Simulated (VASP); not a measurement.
# HfC (I4/mmm) in VASP: a series of runs, part 2 of 2

VASP 6.6.1. The steps go on from the part before.

### 4 Electric field gradients, LDA (zz strain of -2 %)

Input file INCAR:

```
ALGO = Normal ; EDIFF = 1E-8
ENCUT = 520 ; GGA = CA
GGA_COMPAT = False ; ISIF = 2
ISMEAR = -1 ; LASPH = True
LCHARG = False ; LEFG = True
LREAL = False ; LWAVE = False
NBANDS = 14 ; NELM = 120
PREC = Accurate ; SIGMA = 0.05
```

Input file KPOINTS:

```
k-points
0
Gamma
  12 12 12
```

Input file POSCAR:

```
HfC
1.0
    0.0000000000      2.3250000000      2.2785000000
    2.3250000000      0.0000000000      2.2785000000
    2.3250000000      2.3250000000      0.0000000000
Hf C
1 1
Direct
    0.5000000000      0.5000000000      0.5000000000
    0.0000000000      0.0000000000      0.0000000000
```

Potentials or basis: VASP PAW LDA potentials, release 64 (Hf_pv, C).

Launch:

```bash
$ cat potpaw_LDA.64/Hf_pv/POTCAR potpaw_LDA.64/C/POTCAR > POTCAR
$ mpirun -np 1 vasp_std > vasp.out
```

OUTCAR:

```text
EDIFF = 1E-8
   ENCUT = 520
   GGA = CA
   ISIF = 2
   ISMEAR = -1
   LASPH = True
   LREAL = False
   NELM = 120
   PREC = Accurate

 ion  position               nearest neighbor table
   1  0.500  0.500  0.500-   2 2.28   2 2.28   2 2.33   2 2.33   2 2.33   2 2.33
   2  0.000  0.000  0.000-   1 2.28   1 2.28   1 2.33   1 2.33   1 2.33   1 2.33

  LATTYP: Found a body centered tetragonal cell.
 ALAT       =     3.2880465325
 C/A-ratio  =     1.3859292911

  Lattice vectors:

 A1 = (   0.0000000000,  -2.3250000000,  -2.2785000000)
 A2 = (   0.0000000000,   2.3250000000,  -2.2785000000)
 A3 = (   2.3250000000,   0.0000000000,   2.2785000000)

Analysis of symmetry for initial positions (statically):
=====================================================================
 Subroutine PRICEL returns:
 Original cell was already a primitive cell.

 Routine SETGRP: Setting up the symmetry group for a
 body centered tetragonal supercell.

[... 596 lines left out ...]
      direct lattice vectors                 reciprocal lattice vectors
     0.000000000  2.325000000  2.278500000    -0.215053763  0.215053763  0.219442616
     2.325000000  0.000000000  2.278500000     0.215053763 -0.215053763  0.219442616
     2.325000000  2.325000000  0.000000000     0.215053763  0.215053763 -0.219442616

 POSITION                                       TOTAL-FORCE (eV/Angst)
 -----------------------------------------------------------------------------------
      2.32500      2.32500      2.27850        -0.000000      0.000000      0.000000
      0.00000      0.00000      0.00000         0.000000     -0.000000      0.000000
 -----------------------------------------------------------------------------------
    total drift:                                0.000000     -0.000000      0.000000

  FREE ENERGIE OF THE ION-ELECTRON SYSTEM (eV)
  ---------------------------------------------------
  free  energy   TOTEN  =       -22.8721084582 eV

  energy  without entropy=      -22.8697870324  energy(sigma->0) =      -22.87094775

 Electric field gradients (V/A^2)
---------------------------------------------------------------------
 ion       V_xx      V_yy      V_zz      V_xy      V_xz      V_yz
---------------------------------------------------------------------
   1      33.063    33.063   -66.127     0.000    -0.000    -0.000
   2       1.353     1.353    -2.707     0.000     0.000     0.000
---------------------------------------------------------------------

 Electric field gradients after diagonalization (V/A^2)
 (convention: |V_zz| > |V_xx| > |V_yy|)
----------------------------------------------------------------------
 ion       V_xx      V_yy      V_zz     asymmetry (V_yy - V_xx)/ V_zz
----------------------------------------------------------------------
   1      33.063    33.063   -66.127       0.000
   2       1.354     1.353    -2.707       0.000
----------------------------------------------------------------------

           NMR quadrupolar parameters

 Cq : quadrupolar parameter    Cq=e*Q*V_zz/h
 eta: asymmetry parameters     (V_yy - V_xx)/ V_zz
 Q  : nuclear electric quadrupole moment in mb (millibarn)
----------------------------------------------------------------------
 ion       Cq(MHz)       eta       Q (mb)
----------------------------------------------------------------------
   1      -0.160       0.000       1.000
   2      -0.007       0.000       1.000
----------------------------------------------------------------------
```

OSZICAR:

```text
N       E                     dE             d eps       ncg     rms          rms(c)
DAV:   1     0.215515119087E+02    0.21552E+02   -0.78228E+03  4572   0.983E+02
DAV:   2    -0.245387282022E+02   -0.46090E+02   -0.43213E+02  5918   0.202E+02
DAV:   3    -0.260310856714E+02   -0.14924E+01   -0.14877E+01  5598   0.262E+01
DAV:   4    -0.260377626545E+02   -0.66770E-02   -0.66765E-02  5374   0.219E+00
DAV:   5    -0.260378058029E+02   -0.43148E-04   -0.43149E-04  5616   0.157E-01    0.602E+01
DAV:   6    -0.229722525650E+02    0.30656E+01   -0.12373E+01  5242   0.183E+01    0.428E+01
DAV:   7    -0.228951516396E+02    0.77101E-01   -0.66546E-01  5806   0.531E+00    0.254E+01
DAV:   8    -0.228808122102E+02    0.14339E-01   -0.10457E-01  5506   0.210E+00    0.629E+00
DAV:   9    -0.228725814978E+02    0.82307E-02   -0.33325E-02  5224   0.938E-01    0.202E+00
DAV:  10    -0.228721131998E+02    0.46830E-03   -0.19593E-03  5638   0.310E-01    0.516E-02
DAV:  11    -0.228721092631E+02    0.39367E-05   -0.96196E-05  5326   0.781E-02    0.792E-02
DAV:  12    -0.228721087624E+02    0.50074E-06   -0.13846E-06  5842   0.966E-03    0.267E-02
DAV:  13    -0.228721084523E+02    0.31010E-06   -0.87387E-07  5344   0.473E-03    0.142E-03
DAV:  14    -0.228721084582E+02   -0.59094E-08   -0.27201E-08  5422   0.127E-03
   1 F= -.22872108E+02 E0= -.22870948E+02  d E =-.232143E-02
```

stdout:

```text
POSCAR found type information on POSCAR HfC
 POSCAR found :  2 types and       2 ions
 scaLAPACK will be used
 LDA part: xc-table for (Slater(with rela. corr.)+CA(PZ))
 , standard interpolation
 POSCAR, INCAR and KPOINTS ok, starting setup
 FFT: planning ... GRIDC
 FFT: planning ... GRID_SOFT
 FFT: planning ... GRID
 WAVECAR not read
 entering main loop
ion   1

ion   2
```

Wall time 60 s (1 thread of Intel Xeon 8481C, shared host); peak memory 0.17 GiB.

What came out:

```
Free energy                             : -22.8721 eV
Pressure                                : -6.7 GPa
Band gap on the k mesh                  : zero (bands 7 and 8 overlap by 1.66 eV)
Largest electric field gradient by atom : Hf -66.1; C -2.7 V/Å²
```

Stress tensor (GPa, compression positive):
```
-9.61  0.00  0.00
 0.00 -9.61  0.00
 0.00  0.00 -0.99
```

Electric field gradients, principal values (V/Å²):
```
atom   least  middle  greatest (by size)
1 Hf  33.063  33.063             -66.127
 2 C   1.353   1.354              -2.707
```

Caveat: the cell differs from its parent crystal (zz strain of -2 %); the stress differs along the axes, from -10 to -1 GPa; without QUAD_EFG the Cq values of the log hold for a quadrupole moment of 1 mb, not for the nuclei; spin-orbit coupling is left out, which moves the levels of the heavy elements.
